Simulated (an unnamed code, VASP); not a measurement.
**Ge2SbO3 in VASP and in the unnamed code**

```
Ge Sb O
1.0
     5.70355    0.00000    0.00000
    -2.85177    4.93942    0.00000
     0.00000    0.00000    2.94339
Ge Sb O
2 1 3
Direct
  0.33333 0.66667 0.00000
  0.66667 0.33333 0.00000
  0.00000 0.00000 0.00000
  0.50000 0.00000 0.50000
  0.00000 0.50000 0.50000
  0.50000 0.50000 0.50000
```

Change from the starting cell: species swapped into the EuAl3Ag2 type (P6/mmm, No. 191).

Alike in both runs: functional PBE; k mesh 12 × 12 × 12; occupations gaussian, width 0.1 eV; no spin polarisation.

The unnamed code relaxed the structure, and its values are those at the end. VASP's run is a single point on that final structure, the one shown.

|  | VASP | unnamed code |
| --- | --- | --- |
| version | VASP 6.6.1 | unnamed code |
| potentials or method | VASP PAW PBE potentials, release 64 (Ge_d, Sb, O) | scalar-relativistic, plane waves, PAW |
| plane-wave cutoff (eV) | 520 | 420 |
| valence electrons in the cell | 51 | 61 |

```csv
,VASP,unnamed code,unnamed code less VASP
gap on the k mesh at the Fermi level (eV),none,none,-
pressure (GPa),0.1,0.0,-0.07
```

A gap of «none» marks a metal or a gap that the smearing closes. VASP's potentials hold 51 valence electrons a cell and the unnamed code's 61, so a difference there can come from the potentials and not from the codes.

Neither program's run includes spin-orbit coupling.

Cost of the runs:

- unnamed code: 73 s of wall time on 1 thread of an Intel Xeon 6975P-C (Granite Rapids), started by `dft run input.yaml --threads 1 --pin off --max-ram 2560MiB --backend cpu --events-out ev --progress --plain --runs-dir out`.

Each run was timed once on a host shared with other jobs, which can slow it. The unnamed code's time covers its whole relaxation, of 4 steps. The unnamed code was a development build. These times show the scale of the cost.
